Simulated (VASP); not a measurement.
# MoSe3 (Pm-3m) in VASP: relaxation of cell and atoms with PBE

Aim: the relaxation of cell and atoms of MoSe3 with PBE.

Program: VASP 6.6.1. These are calculated values, not measurements. Logs are shortened: lines on timing, memory, paths and dates and some standing lists are left out, and cuts for length are marked.

## (1) The cell of the first run

It takes space group Pm-3m (No. 221, cubic). Conventional cell: a = 4.632 Å, b = 4.632 Å, c = 4.632 Å, α = 90.00°, β = 90.00°, γ = 90.00°. Mo (site symmetry m-3m) has 12 Se at 3.28 Å within 4.3 Å. Within 4.3 Å of Se (site symmetry 4/mmm) lie 4 Mo at 3.28 Å and 8 Se at 3.28 Å.

The cell was built from a structure type or drawn by symmetry, and may not be a known phase.

## (2) Relaxation of cell and atoms, PBE, collinear spin

INCAR

```
PREC = Accurate
ENCUT = 500
EDIFF = 1E-7
ISMEAR = 0
SIGMA = 0.15
LREAL = F
LASPH = T
NELM = 200
ALGO = Normal
ISIF = 3
LWAVE = F
LCHARG = F
ISPIN = 2
MAGMOM = 1 0 0 0
LORBIT = 11
LMAXMIX = 4
GGA = PE
IBRION = 2
NSW = 36
EDIFFG = -0.08
GGA_COMPAT = F
NELMIN = 4
```

KPOINTS

```
Automatic mesh
0
Gamma
  3 3 3
```

POSCAR

```
MoSe3
1.0
    4.6324689100      0.0000000000      0.0000000000
    0.0000000000      4.6324689100      0.0000000000
    0.0000000000      0.0000000000      4.6324689100
Mo Se
1 3
Direct
    0.0000000000      0.0000000000      0.0000000000
    0.0000000000      0.5000000000      0.5000000000
    0.5000000000      0.0000000000      0.5000000000
    0.5000000000      0.5000000000      0.0000000000
```

Potentials or basis: VASP PAW PBE potentials, release 64 (Mo_sv, Se).

Launch:

```
cat potpaw_PBE.64/Mo_sv/POTCAR potpaw_PBE.64/Se/POTCAR > POTCAR
mpirun -np 1 vasp_std > vasp.out
```

OUTCAR:

```text
PREC = Accurate
   ENCUT = 500
   EDIFF = 1E-7
   ISMEAR = 0
   LREAL = F
   LASPH = T
   NELM = 200
   ISIF = 3
   ISPIN = 2
   LORBIT = 11
   GGA = PE
   IBRION = 2
   NSW = 36
   EDIFFG = -0.08
   NELMIN = 4

 ion  position               nearest neighbor table
   1  0.000  0.000  0.000-
   2  0.000  0.500  0.500-
   3  0.500  0.000  0.500-
   4  0.500  0.500  0.000-

  LATTYP: Found a simple cubic cell.
 ALAT       =     4.6324689100

  Lattice vectors:

 A1 = (   4.6324689100,   0.0000000000,   0.0000000000)
 A2 = (   0.0000000000,   4.6324689100,   0.0000000000)
 A3 = (   0.0000000000,   0.0000000000,   4.6324689100)

Analysis of symmetry for initial positions (statically):
=====================================================================
 Subroutine PRICEL returns:
 Original cell was already a primitive cell.

 Routine SETGRP: Setting up the symmetry group for a
 simple cubic supercell.

 Subroutine GETGRP returns: Found 48 space group operations
 (whereof 48 operations were pure point group operations)
 out of a pool of 48 trial point group operations.

The static configuration has the point symmetry O_h .

Analysis of symmetry for dynamics (positions and initial velocities):
=====================================================================
 Subroutine PRICEL returns:
 Original cell was already a primitive cell.

 Routine SETGRP: Setting up the symmetry group for a
 simple cubic supercell.

 Subroutine GETGRP returns: Found 48 space group operations
 (whereof 48 operations were pure point group operations)
 out of a pool of 48 trial point group operations.

The dynamic configuration has the point symmetry O_h .

Analysis of structural, dynamic, and magnetic symmetry:
=====================================================================
 Subroutine PRICEL returns:
 Original cell was already a primitive cell.

 Routine SETGRP: Setting up the symmetry group for a
 simple cubic supercell.

 Subroutine GETGRP returns: Found 48 space group operations
 (whereof 48 operations were pure point group operations)
 out of a pool of 48 trial point group operations.

The overall configuration has the point symmetry O_h .

 Subroutine INISYM returns: Found 48 space group operations
 (whereof 48 operations are pure point group operations),
 and found     1 'primitive' translations

----------------------------------------------------------------------------------------

                                     Primitive cell

  volume of cell :      99.4117

  direct lattice vectors                    reciprocal lattice vectors
     4.632468910  0.000000000  0.000000000     0.215867612  0.000000000  0.000000000
     0.000000000  4.632468910  0.000000000     0.000000000  0.215867612  0.000000000
     0.000000000  0.000000000  4.632468910     0.000000000  0.000000000  0.215867612

  length of vectors
     4.632468910  4.632468910  4.632468910     0.215867612  0.215867612  0.215867612

  position of ions in fractional coordinates (direct lattice)
     0.000000000  0.000000000  0.000000000
     0.000000000  0.500000000  0.500000000
     0.500000000  0.000000000  0.500000000
     0.500000000  0.500000000  0.000000000

  ion indices of the primitive-cell ions
   primitive index   ion index
                 1           1
                 2           2
                 3           3
                 4           4

----------------------------------------------------------------------------------------

 KPOINTS: Automatic mesh

Automatic generation of k-mesh.
 Grid dimensions read from file:
 generate k-points for:    3    3    3

 Generating k-lattice:

  Cartesian coordinates                     Fractional coordinates (reciprocal lattice)
     0.071955871  0.000000000  0.000000000     0.333333333  0.000000000  0.000000000
     0.000000000  0.071955871  0.000000000     0.000000000  0.333333333  0.000000000
     0.000000000  0.000000000  0.071955871     0.000000000  0.000000000  0.333333333

  Length of vectors
     0.071955871  0.071955871  0.071955871

  Shift w.r.t. Gamma in fractional coordinates (k-lattice)
     0.000000000  0.000000000  0.000000000

 Subroutine IBZKPT returns following result:
 ===========================================

 Found      4 irreducible k-points:

 Following reciprocal coordinates:
            Coordinates               Weight
  0.000000  0.000000  0.000000      1.000000
  0.333333  0.000000  0.000000      6.000000
  0.333333  0.333333  0.000000     12.000000
  0.333333  0.333333  0.333333      8.000000
   k-points           NKPTS =      4   k-points in BZ     NKDIM =      4   number of bands    NBANDS=     21
   number of dos      NEDOS =    301   number of ions     NIONS =      4
   total plane-waves  NPLWV =  46656
   dimension x,y,z NGX =    36 NGY =   36 NGZ =   36
   dimension x,y,z NGXF=    72 NGYF=   72 NGZF=   72
   ions per type =               1   3
   NGX,Y,Z   is equivalent  to a cutoff of  12.92, 12.92, 12.92 a.u.
   NGXF,Y,Z  is equivalent  to a cutoff of  25.84, 25.84, 25.84 a.u.
 SYSTEM =  unknown system
   PREC   = accura    normal or accurate (medium, high low for compatibility)
   ISTART =      0    job   : 0-new  1-cont  2-samecut
   ICHARG =      2    charge: 1-file 2-atom 10-const
   ISPIN  =      2    spin polarized calculation?
   LNONCOLLINEAR =      F non collinear calculations
   LSORBIT =      F    spin-orbit coupling
   LASPH  =      T    aspherical Exc in radial PAW
   ENCUT  =  500.0 eV  36.75 Ry    6.06 a.u.   8.45  8.45  8.45*2*pi/ulx,y,z
   NELM   =    200;   NELMIN=  4; NELMDL= -5     # of ELM steps
   EDIFF  = 0.1E-06   stopping-criterion for ELM
   LREAL  =      F    real-space projection
   EDIFFG = -.8E-01   stopping-criterion for IOM
   NSW    =     36    number of steps for IOM
   IBRION =      2    ionic relax: 0-MD 1-quasi-New 2-CG
   NFREE  =      1    steps in history (QN), initial steepest desc. (CG)
   ISIF   =      3    stress and relaxation
   ISYM   =      2    0-nonsym 1-usesym 2-fastsym
   POTIM  = 0.5000    time-step for ionic-motion
   TEBEG  =    0.0;   TEEND  =   0.0 temperature during run
   PSTRESS=    0.0 pullay stress
   NELECT =      32.0000    total number of electrons
   NUPDOWN=      -1.0000    fix difference up-down
   EMIN   =  10.00;   EMAX   =-10.00  energy-range for DOS
   EFERMI =   0.00;   METHOD = LEGACY
   ISMEAR =     0;   SIGMA  =   0.15  broadening in eV -4-tet -1-fermi 0-gaus
   EFERMI_NEDOS =   21; number of points for ismear=-14 and -15
   IALGO  =     38    algorithm
   IMIX   =      4    mixing-type and parameters
     AMIX     =   0.40;   BMIX     =  1.00
     AMIX_MAG =   1.60;   BMIX_MAG =  1.00
  volume/ion in A,a.u.               =      24.85       167.72
  Fermi-wavevector in a.u.,A,eV,Ry     =   1.121964  2.120205 17.127062  1.258804
  Thomas-Fermi vector in A             =   2.258621
   LORBIT       =     11    0 simple, 1 ext, 2 COOP (PROOUT), +10 PAW based schemes
   GGA     = PE    functional components
   LHFCALC =     F    Hartree Fock is set to
   AEXX    =    0.0000 exact exchange contribution
   IVDW    =     0    specifies the selected vdW correction
   LEPSILON=     F    determine dielectric tensor
   LRPA    =     F    only Hartree local field effects (RPA)
 conjugate gradient relaxation of ions
 spin polarized calculation
 Gauss-broadening in eV      SIGMA  =   0.15
  energy-cutoff  :      500.00
  volume of cell :       99.41
 maximum number of plane-waves:      2546
 NGX is ok and might be reduce to    36
   NGX = 17   NGY = 17   NGZ = 17

--------------------------------------- Ionic step        1  -------------------------------------------

 number of electron      32.0000002 magnetization       2.4609802

 Free energy of the ion-electron system (eV)
  ---------------------------------------------------
  ext. energy  EPLUGINS =         0.00000000
  ---------------------------------------------------
  free energy    TOTEN  =       -17.36214450 eV

  energy without entropy =      -17.31447590  energy(sigma->0) =      -17.33831020

 E-fermi :   4.6162     XC(G=0):  -9.9113

 val. band max:        4.5462529762   @ k =   0.0000   0.0000   0.0000
 cond. band min:       4.6168972448   @ k =   0.3333   0.3333   0.0000
 fundamental gap:      0.0706442686
 Fermi energy:         4.6162407903

 spin component 1

 k-point     1 :       0.0000    0.0000    0.0000
  band No.  band energies     occupation
      1     -57.7235      1.00000
      2     -31.8727      1.00000
      3     -31.8727      1.00000
      4     -31.8727      1.00000
      5      -9.6409      1.00000
      6      -7.1029      1.00000
[... 13 lines left out ...]
     20       5.2970      0.00000
     21       5.2970      0.00000

 k-point     2 :       0.3333    0.0000    0.0000
  band No.  band energies     occupation
      1     -57.7234      1.00000
      2     -31.8744      1.00000
      3     -31.8726      1.00000
      4     -31.8726      1.00000
      5      -9.1829      1.00000
      6      -7.7987      1.00000
[... 249 lines left out ...]
 VOLUME and BASIS-vectors are now :
 -----------------------------------------------------------------------------
  energy-cutoff  :      500.00
  volume of cell :       72.55
      direct lattice vectors                 reciprocal lattice vectors
     4.170747599 -0.000000000  0.000000000     0.239765168  0.000000000 -0.000000000
    -0.000000000  4.170747599 -0.000000000     0.000000000  0.239765168 -0.000000000
     0.000000000  0.000000000  4.170747599    -0.000000000  0.000000000  0.239765168

 POSITION                                       TOTAL-FORCE (eV/Angst)
 -----------------------------------------------------------------------------------
      0.00000      0.00000      0.00000         0.000000     -0.000000      0.000000
      0.00000      2.08537      2.08537        -0.000000     -0.000000      0.000000
      2.08537     -0.00000      2.08537         0.000000      0.000000      0.000000
      2.08537      2.08537      0.00000         0.000000     -0.000000      0.000000
 -----------------------------------------------------------------------------------
    total drift:                                0.000000      0.000000      0.000000

  FREE ENERGIE OF THE ION-ELECTRON SYSTEM (eV)
  ---------------------------------------------------
  free  energy   TOTEN  =       -18.4920519256 eV

  energy  without entropy=      -18.4480057539  energy(sigma->0) =      -18.47002884

--------------------------------------- Ionic step        4  -------------------------------------------

 number of electron      31.9999999 magnetization       1.0789357

 Free energy of the ion-electron system (eV)
  ---------------------------------------------------
  ext. energy  EPLUGINS =         0.00000000
  ---------------------------------------------------
  free energy    TOTEN  =       -18.50336830 eV

  energy without entropy =      -18.45705703  energy(sigma->0) =      -18.48021267

 E-fermi :   8.1289     XC(G=0): -11.3385

 val. band max:        8.1163261744   @ k =   0.0000   0.0000   0.0000
 cond. band min:       8.1462812728   @ k =   0.3333   0.0000   0.0000
 fundamental gap:      0.0299550984
 Fermi energy:         8.1288521827

 spin component 1

 k-point     1 :       0.0000    0.0000    0.0000
  band No.  band energies     occupation
      1     -53.5183      1.00000
      2     -27.6467      1.00000
      3     -27.6467      1.00000
      4     -27.6467      1.00000
      5      -8.6051      1.00000
      6      -4.2200      1.00000
[... 13 lines left out ...]
     20       9.0751      0.00000
     21       9.0751      0.00000

 k-point     2 :       0.3333    0.0000    0.0000
  band No.  band energies     occupation
      1     -53.5180      1.00000
      2     -27.6560      1.00000
      3     -27.6456      1.00000
      4     -27.6456      1.00000
      5      -7.8929      1.00000
      6      -5.6294      1.00000
[... 173 lines left out ...]
 VOLUME and BASIS-vectors are now :
 -----------------------------------------------------------------------------
  energy-cutoff  :      500.00
  volume of cell :       74.33
      direct lattice vectors                 reciprocal lattice vectors
     4.204522123 -0.000000000  0.000000000     0.237839158  0.000000000 -0.000000000
    -0.000000000  4.204522123 -0.000000000     0.000000000  0.237839158 -0.000000000
     0.000000000  0.000000000  4.204522123    -0.000000000  0.000000000  0.237839158

 POSITION                                       TOTAL-FORCE (eV/Angst)
 -----------------------------------------------------------------------------------
      0.00000      0.00000      0.00000        -0.000000     -0.000000      0.000000
      0.00000      2.10226      2.10226        -0.000000      0.000000      0.000000
      2.10226     -0.00000      2.10226         0.000000      0.000000      0.000000
      2.10226      2.10226      0.00000         0.000000      0.000000      0.000000
 -----------------------------------------------------------------------------------
    total drift:                               -0.000000      0.000000      0.000000

  FREE ENERGIE OF THE ION-ELECTRON SYSTEM (eV)
  ---------------------------------------------------
  free  energy   TOTEN  =       -18.5033683036 eV

  energy  without entropy=      -18.4570570320  energy(sigma->0) =      -18.48021267

 reached required accuracy - stopping structural energy minimisation

 total charge

# of ion       s       p       d       tot
------------------------------------------
    1        2.192   6.039   3.914  12.145
    2        1.539   2.097   0.072   3.707
    3        1.539   2.097   0.072   3.707
    4        1.539   2.097   0.072   3.707
--------------------------------------------------
tot          6.808  12.330   4.130  23.267

 magnetization (x)

# of ion       s       p       d       tot
------------------------------------------
    1        0.036   0.008   1.112   1.156
    2        0.003  -0.073   0.003  -0.067
    3        0.003  -0.073   0.003  -0.067
    4        0.003  -0.073   0.003  -0.067
--------------------------------------------------
tot          0.045  -0.212   1.122   0.955
```

Run time: 80 s. Hardware: 1 thread of AMD EPYC 9R45 (Zen 5), shared host; peak memory 0.21 GiB.

Results:

- Free energy: -18.5034 eV
- Relaxed volume: 18.58 Å³/atom
- Relaxed cell: a = 4.205 Å, b = 4.205 Å, c = 4.205 Å, α = 90.00°, β = 90.00°, γ = 90.00°
- Space group after relaxing (to 0.1 Å): Pm-3m (No. 221)
- Energy gained by relaxing: 285.3 meV/atom
- Ionic steps: 4
- Pressure after relaxing: -0.2 GPa
- Net moment: 1.08 μB per cell
- Site moments: Mo +1.16; Se -0.07 μB
- Valence electrons inside the program's atomic spheres: Mo 12.14; Se 3.71

The path:
| step | energy change (eV) | largest force (eV/Å) | pressure (GPa) | volume (Å³) |
| --- | --- | --- | --- | --- |
| 1 | 0.0000 | 0.0000 | -10.49 | 99.41 |
| 2 | -1.0923 | 0.0000 | -4.11 | 77.78 |
| 3 | -1.1299 | 0.0000 | 2.32 | 72.55 |
| 4 | -1.1412 | 0.0000 | -0.21 | 74.33 |

Final structure:
```
Mo Se
1.0
     4.20452    0.00000    0.00000
     0.00000    4.20452    0.00000
     0.00000    0.00000    4.20452
Mo Se
1 3
Direct
  0.00000 0.00000 0.00000
  0.00000 0.50000 0.50000
  0.50000 0.00000 0.50000
  0.50000 0.50000 0.00000
```

Levels at points of the mesh, in eV from the Fermi level:
Spin up:
```csv
k point,band 13,band 14,band 15,band 16,band 17,band 18,band 19,band 20,band 21
"(0.00, 0.00, 0.00)",-1.68,-1.56,-1.56,-1.41,-1.41,-1.41,-0.01,0.95,0.95
```
Spin down:
| k point | band 12 | band 13 | band 14 | band 15 | band 16 | band 17 | band 18 | band 19 | band 20 | band 21 |
| --- | --- | --- | --- | --- | --- | --- | --- | --- | --- | --- |
| (0.00, 0.00, 0.00) | -1.77 | -1.77 | -0.75 | -0.75 | -0.75 | -0.72 | -0.72 | 0.34 | 0.91 | 0.91 |

Caveat: the k points lie up to 0.50 Å⁻¹ apart in the final cell; the volume moved by over 15 % at a fixed basis, so the end points are rough.
